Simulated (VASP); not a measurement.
# MnSn3 (Pm-3m) in VASP: relaxation of cell and atoms with PBEsol

Aim: the relaxation of cell and atoms of MnSn3 with PBEsol.

Everything below comes from runs of VASP 6.6.1. Logs are shortened: lines on timing, memory, paths and dates and some standing lists are left out, and cuts for length are marked.

## (1) The cell of the first run

The structure is cubic, space group Pm-3m (No. 221). Conventional cell: a = 4.276 Å, b = 4.276 Å, c = 4.276 Å, α = 90.00°, β = 90.00°, γ = 90.00°. Within 4.0 Å of Sn (site symmetry 4/mmm) lie 8 Sn at 3.02 Å and 4 Mn at 3.02 Å. Within 4.0 Å of Mn (site symmetry m-3m) lie 12 Sn at 3.02 Å.

## (2) Relaxation of cell and atoms, PBEsol, collinear spin, ferromagnetic start

INCAR reads:

```
SYSTEM = MnSn3
PREC = Accurate
ENCUT = 600
EDIFF = 1E-6
ISMEAR = 0
SIGMA = 0.1
LREAL = .FALSE.
LASPH = .TRUE.
NELM = 150
ALGO = Normal
ISIF = 3
LWAVE = .FALSE.
LCHARG = .FALSE.
ISPIN = 2
MAGMOM = 0 0 0 4.05
LORBIT = 11
LMAXMIX = 4
GGA = PS
IBRION = 2
NSW = 100
EDIFFG = -0.05
```

KPOINTS reads:

```
regular mesh
0
G
  6 6 6
  0 0 0
```

POSCAR reads:

```
MnSn3
1.0
    4.2763074099      0.0000000000      0.0000000000
    0.0000000000      4.2763074099      0.0000000000
    0.0000000000      0.0000000000      4.2763074099
Sn Mn
3 1
Direct
    0.0000000000      0.5000000000      0.5000000000
    0.5000000000      0.0000000000      0.5000000000
    0.5000000000      0.5000000000      0.0000000000
    0.0000000000      0.0000000000      0.0000000000
```

Potentials or basis: VASP PAW PBE potentials, release 64 (Sn_d, Mn_pv).

Command:

```bash
cat potpaw_PBE.64/Sn_d/POTCAR potpaw_PBE.64/Mn_pv/POTCAR > POTCAR
mpirun -np 1 vasp_std > vasp.out
```

OUTCAR:

```text
SYSTEM = MnSn3
   PREC = Accurate
   ENCUT = 600
   EDIFF = 1E-6
   ISMEAR = 0
   LREAL = .FALSE.
   LASPH = .TRUE.
   NELM = 150
   ISIF = 3
   ISPIN = 2
   LORBIT = 11
   GGA = PS
   IBRION = 2
   NSW = 100
   EDIFFG = -0.05

 ion  position               nearest neighbor table
   1  0.000  0.500  0.500-   2 3.02   3 3.02   4 3.02   3 3.02   4 3.02   2 3.02   4 3.02   4 3.02
                             2 3.02   3 3.02   3 3.02   2 3.02
   2  0.500  0.000  0.500-   1 3.02   3 3.02   4 3.02   3 3.02   4 3.02   1 3.02   3 3.02   3 3.02
                             1 3.02   4 3.02   4 3.02   1 3.02
   3  0.500  0.500  0.000-   1 3.02   2 3.02   4 3.02   1 3.02   2 3.02   2 3.02   4 3.02   2 3.02
                             1 3.02   4 3.02   1 3.02   4 3.02
   4  0.000  0.000  0.000-   1 3.02   2 3.02   3 3.02   1 3.02   2 3.02   1 3.02   3 3.02   1 3.02
                             2 3.02   3 3.02   2 3.02   3 3.02

  LATTYP: Found a simple cubic cell.
 ALAT       =     4.2763074099

  Lattice vectors:

 A1 = (   4.2763074099,   0.0000000000,   0.0000000000)
 A2 = (   0.0000000000,   4.2763074099,   0.0000000000)
 A3 = (   0.0000000000,   0.0000000000,   4.2763074099)

Analysis of symmetry for initial positions (statically):
=====================================================================
 Subroutine PRICEL returns:
 Original cell was already a primitive cell.

 Routine SETGRP: Setting up the symmetry group for a
 simple cubic supercell.

 Subroutine GETGRP returns: Found 48 space group operations
 (whereof 48 operations were pure point group operations)
 out of a pool of 48 trial point group operations.

The static configuration has the point symmetry O_h .

Analysis of symmetry for dynamics (positions and initial velocities):
=====================================================================
 Subroutine PRICEL returns:
 Original cell was already a primitive cell.

 Routine SETGRP: Setting up the symmetry group for a
 simple cubic supercell.

 Subroutine GETGRP returns: Found 48 space group operations
 (whereof 48 operations were pure point group operations)
 out of a pool of 48 trial point group operations.

The dynamic configuration has the point symmetry O_h .

Analysis of structural, dynamic, and magnetic symmetry:
=====================================================================
 Subroutine PRICEL returns:
 Original cell was already a primitive cell.

 Routine SETGRP: Setting up the symmetry group for a
 simple cubic supercell.

 Subroutine GETGRP returns: Found 48 space group operations
 (whereof 48 operations were pure point group operations)
 out of a pool of 48 trial point group operations.

The overall configuration has the point symmetry O_h .

 Subroutine INISYM returns: Found 48 space group operations
 (whereof 48 operations are pure point group operations),
 and found     1 'primitive' translations

----------------------------------------------------------------------------------------

                                     Primitive cell

  volume of cell :      78.2000

  direct lattice vectors                    reciprocal lattice vectors
     4.276307410  0.000000000  0.000000000     0.233846612  0.000000000  0.000000000
     0.000000000  4.276307410  0.000000000     0.000000000  0.233846612  0.000000000
     0.000000000  0.000000000  4.276307410     0.000000000  0.000000000  0.233846612

  length of vectors
     4.276307410  4.276307410  4.276307410     0.233846612  0.233846612  0.233846612

  position of ions in fractional coordinates (direct lattice)
     0.000000000  0.500000000  0.500000000
     0.500000000  0.000000000  0.500000000
     0.500000000  0.500000000  0.000000000
     0.000000000  0.000000000  0.000000000

  ion indices of the primitive-cell ions
   primitive index   ion index
                 1           1
                 2           2
                 3           3
                 4           4

----------------------------------------------------------------------------------------

 KPOINTS: regular mesh

Automatic generation of k-mesh.
 Grid dimensions read from file:
 generate k-points for:    6    6    6

 Generating k-lattice:

  Cartesian coordinates                     Fractional coordinates (reciprocal lattice)
     0.038974435  0.000000000  0.000000000     0.166666667  0.000000000  0.000000000
     0.000000000  0.038974435  0.000000000     0.000000000  0.166666667  0.000000000
     0.000000000  0.000000000  0.038974435     0.000000000  0.000000000  0.166666667

  Length of vectors
     0.038974435  0.038974435  0.038974435

  Shift w.r.t. Gamma in fractional coordinates (k-lattice)
     0.000000000  0.000000000  0.000000000

 Subroutine IBZKPT returns following result:
 ===========================================

 Found     20 irreducible k-points:

 Following reciprocal coordinates:
            Coordinates               Weight
  0.000000  0.000000  0.000000      1.000000
  0.166667  0.000000  0.000000      6.000000
  0.333333  0.000000  0.000000      6.000000
  0.500000  0.000000  0.000000      3.000000
  0.166667  0.166667  0.000000     12.000000
  0.333333  0.166667  0.000000     24.000000
[... 12 lines left out ...]
  0.500000  0.500000  0.333333      6.000000
  0.500000  0.500000  0.500000      1.000000
   k-points           NKPTS =     20   k-points in BZ     NKDIM =     20   number of bands    NBANDS=     35
   number of dos      NEDOS =    301   number of ions     NIONS =      4
   total plane-waves  NPLWV =  46656
   dimension x,y,z NGX =    36 NGY =   36 NGZ =   36
   dimension x,y,z NGXF=    72 NGYF=   72 NGZF=   72
   ions per type =               3   1
   NGX,Y,Z   is equivalent  to a cutoff of  14.00, 14.00, 14.00 a.u.
   NGXF,Y,Z  is equivalent  to a cutoff of  27.99, 27.99, 27.99 a.u.
 SYSTEM =  MnSn3
   PREC   = accura    normal or accurate (medium, high low for compatibility)
   ISTART =      0    job   : 0-new  1-cont  2-samecut
   ICHARG =      2    charge: 1-file 2-atom 10-const
   ISPIN  =      2    spin polarized calculation?
   LNONCOLLINEAR =      F non collinear calculations
   LSORBIT =      F    spin-orbit coupling
   LASPH  =      T    aspherical Exc in radial PAW
   ENCUT  =  600.0 eV  44.10 Ry    6.64 a.u.   8.54  8.54  8.54*2*pi/ulx,y,z
   NELM   =    150;   NELMIN=  2; NELMDL= -5     # of ELM steps
   EDIFF  = 0.1E-05   stopping-criterion for ELM
   LREAL  =      F    real-space projection
   EDIFFG = -.5E-01   stopping-criterion for IOM
   NSW    =    100    number of steps for IOM
   IBRION =      2    ionic relax: 0-MD 1-quasi-New 2-CG
   NFREE  =      1    steps in history (QN), initial steepest desc. (CG)
   ISIF   =      3    stress and relaxation
   ISYM   =      2    0-nonsym 1-usesym 2-fastsym
   POTIM  = 0.5000    time-step for ionic-motion
   TEBEG  =    0.0;   TEEND  =   0.0 temperature during run
   PSTRESS=    0.0 pullay stress
   NELECT =      55.0000    total number of electrons
   NUPDOWN=      -1.0000    fix difference up-down
   EMIN   =  10.00;   EMAX   =-10.00  energy-range for DOS
   EFERMI =   0.00;   METHOD = LEGACY
   ISMEAR =     0;   SIGMA  =   0.10  broadening in eV -4-tet -1-fermi 0-gaus
   EFERMI_NEDOS =   21; number of points for ismear=-14 and -15
   IALGO  =     38    algorithm
   IMIX   =      4    mixing-type and parameters
     AMIX     =   0.40;   BMIX     =  1.00
     AMIX_MAG =   1.60;   BMIX_MAG =  1.00
  volume/ion in A,a.u.               =      19.55       131.93
  Fermi-wavevector in a.u.,A,eV,Ry     =   1.455884  2.751222 28.838889  2.119599
  Thomas-Fermi vector in A             =   2.572867
   LORBIT       =     11    0 simple, 1 ext, 2 COOP (PROOUT), +10 PAW based schemes
   GGA     = PS    functional components
   LHFCALC =     F    Hartree Fock is set to
   AEXX    =    0.0000 exact exchange contribution
   IVDW    =     0    specifies the selected vdW correction
   LEPSILON=     F    determine dielectric tensor
   LRPA    =     F    only Hartree local field effects (RPA)
 conjugate gradient relaxation of ions
 spin polarized calculation
 Gauss-broadening in eV      SIGMA  =   0.10
  energy-cutoff  :      600.00
  volume of cell :       78.20
 maximum number of plane-waves:      2630
 NGX is ok and might be reduce to    36

--------------------------------------- Ionic step        1  -------------------------------------------

 number of electron      55.0000022 magnetization       3.7164355

 Free energy of the ion-electron system (eV)
  ---------------------------------------------------
  ext. energy  EPLUGINS =         0.00000000
  ---------------------------------------------------
  free energy    TOTEN  =       -20.85002057 eV

  energy without entropy =      -20.83961760  energy(sigma->0) =      -20.84481908

 E-fermi :  10.8613     XC(G=0): -11.8173

 val. band max:       10.8406073396   @ k =   0.5000   0.5000   0.0000
 cond. band min:      10.9353451722   @ k =   0.3333   0.1667   0.0000
 fundamental gap:      0.0947378326
 Fermi energy:        10.8612944703

 spin component 1

 k-point     1 :       0.0000    0.0000    0.0000
  band No.  band energies     occupation
      1     -39.0124      1.00000
      2     -39.0124      1.00000
      3     -39.0124      1.00000
      4     -11.0926      1.00000
      5     -11.0926      1.00000
      6     -11.0926      1.00000
[... 1663 lines left out ...]
  FREE ENERGIE OF THE ION-ELECTRON SYSTEM (eV)
  ---------------------------------------------------
  free  energy   TOTEN  =       -19.7496651122 eV

  energy  without entropy=      -19.7017821863  energy(sigma->0) =      -19.72572365

--------------------------------------- Ionic step        5  -------------------------------------------

 number of electron      54.9999987 magnetization      -0.0003209

 number of electron      54.9999987 magnetization       0.0004666

 Free energy of the ion-electron system (eV)
  ---------------------------------------------------
  ext. energy  EPLUGINS =         0.00000000
  ---------------------------------------------------
  free energy    TOTEN  =       -19.77219894 eV

  energy without entropy =      -19.72753770  energy(sigma->0) =      -19.74986832

 E-fermi :   9.6045     XC(G=0): -11.5083

 val. band max:        9.5956840959   @ k =   0.1667   0.1667   0.0000
 cond. band min:       9.6285167309   @ k =   0.3333   0.1667   0.1667
 fundamental gap:      0.0328326350
 Fermi energy:         9.6045138777

 spin component 1

 k-point     1 :       0.0000    0.0000    0.0000
  band No.  band energies     occupation
      1     -37.6770      1.00000
      2     -37.6770      1.00000
      3     -37.6770      1.00000
      4     -12.1349      1.00000
      5     -12.1349      1.00000
      6     -12.1349      1.00000
[... 1534 lines left out ...]
 POSITION                                       TOTAL-FORCE (eV/Angst)
 -----------------------------------------------------------------------------------
     -0.00000      2.18450      2.18450        -0.000000     -0.000000      0.000000
      2.18450     -0.00000      2.18450        -0.000000     -0.000000      0.000000
      2.18450      2.18450      0.00000         0.000000      0.000000      0.000000
      0.00000      0.00000      0.00000         0.000000      0.000000      0.000000
 -----------------------------------------------------------------------------------
    total drift:                                0.000000      0.000000      0.000000

  FREE ENERGIE OF THE ION-ELECTRON SYSTEM (eV)
  ---------------------------------------------------
  free  energy   TOTEN  =       -19.7721989414 eV

  energy  without entropy=      -19.7275377035  energy(sigma->0) =      -19.74986832

 reached required accuracy - stopping structural energy minimisation

 total charge

# of ion       s       p       d       tot
------------------------------------------
    1        1.226   1.055  10.023  12.304
    2        1.226   1.055  10.023  12.304
    3        1.226   1.055  10.023  12.304
    4        0.243   6.107   5.184  11.534
--------------------------------------------------
tot          3.921   9.273  35.253  48.447

 magnetization (x)

# of ion       s       p       d       tot
------------------------------------------
    1       -0.000   0.000  -0.000  -0.000
    2       -0.000   0.000  -0.000  -0.000
    3       -0.000   0.000  -0.000  -0.000
    4       -0.000   0.000   0.003   0.002
--------------------------------------------------
tot         -0.001   0.000   0.003   0.002
```

It took 9.3 min on 1 thread of Intel Xeon Platinum 8375C at 2.90GHz (Ice Lake), shared host; peak memory 0.31 GiB.

Results:

```yaml
Free_energy: -19.7722 eV
Relaxed_volume: 20.85 Å³/atom
Relaxed_cell: a = 4.369 Å, b = 4.369 Å, c = 4.369 Å, α = 90.00°, β = 90.00°, γ = 90.00°
Space_group_after_relaxing_to_0.1_Å: Pm-3m (No. 221)
Ionic_steps: 5
Pressure_after_relaxing: -0.4 GPa
Net_moment: 0.00 μB per cell
Valence_electrons_inside_the_program's_atomic_spheres: Sn 12.30; Mn 11.53
```

The path:
| step | energy change (eV) | largest force (eV/Å) | pressure (GPa) | volume (Å³) |
| --- | --- | --- | --- | --- |
| 1 | 0.0000 | 0.0000 | 13.89 | 78.20 |
| 2 | 1.6286 | 0.0000 | -9.35 | 98.99 |
| 3 | 1.1742 | 0.0000 | -4.93 | 89.02 |
| 4 | 1.1004 | 0.0000 | -2.45 | 85.81 |
| 5 | 1.0778 | 0.0000 | -0.37 | 83.40 |

Final structure:
```cif
data_structure
_symmetry_space_group_name_H-M 'P 1'
_symmetry_Int_Tables_number 1
_cell_length_a 4.3690
_cell_length_b 4.3690
_cell_length_c 4.3690
_cell_angle_alpha 90.000
_cell_angle_beta 90.000
_cell_angle_gamma 90.000
_cell_volume 83.40
loop_
_atom_site_label
_atom_site_type_symbol
_atom_site_fract_x
_atom_site_fract_y
_atom_site_fract_z
_atom_site_occupancy
Sn1 Sn 0.00000 0.50000 0.50000 1
Sn2 Sn 0.50000 0.00000 0.50000 1
Sn3 Sn 0.50000 0.50000 0.00000 1
Mn1 Mn 0.00000 0.00000 0.00000 1
```

Levels at points of the mesh, in eV from the Fermi level:
Spin up:
```
           k point  band 23  band 24  band 25  band 26  band 27  band 28  band 29  band 30  band 31  band 32
(0.00, 0.00, 0.00)    -3.64    -3.64    -0.40    -0.40    -0.40     0.34     0.34     0.44     3.14     3.14
(0.50, 0.00, 0.00)    -2.75    -1.87    -0.47    -0.39    -0.36    -0.36     0.67     0.67     0.68     0.82
(0.50, 0.50, 0.00)    -1.56    -1.56    -0.70    -0.24    -0.19     0.13     0.77     1.29     1.29     2.49
(0.50, 0.50, 0.50)    -4.46    -4.46    -4.46    -0.68    -0.09    -0.09     0.30     0.30     0.30     7.68
```
Spin down:
```
           k point  band 24  band 25  band 26  band 27  band 28  band 29  band 30  band 31
(0.00, 0.00, 0.00)    -3.64    -0.41    -0.41    -0.41     0.35     0.35     0.44     3.14
(0.50, 0.00, 0.00)    -1.86    -0.47    -0.39    -0.36    -0.36     0.67     0.67     0.68
(0.50, 0.50, 0.00)    -1.57    -0.70    -0.24    -0.18     0.13     0.77     1.29     1.29
(0.50, 0.50, 0.50)    -4.46    -4.46    -0.68    -0.08    -0.08     0.30     0.30     0.30
```

Caveat: the moments typed at the start vanished in this run; the PAW data sets were made with another functional, which shifts forces and pressure a little; spin-orbit coupling is left out, which moves the levels of the heavy elements.
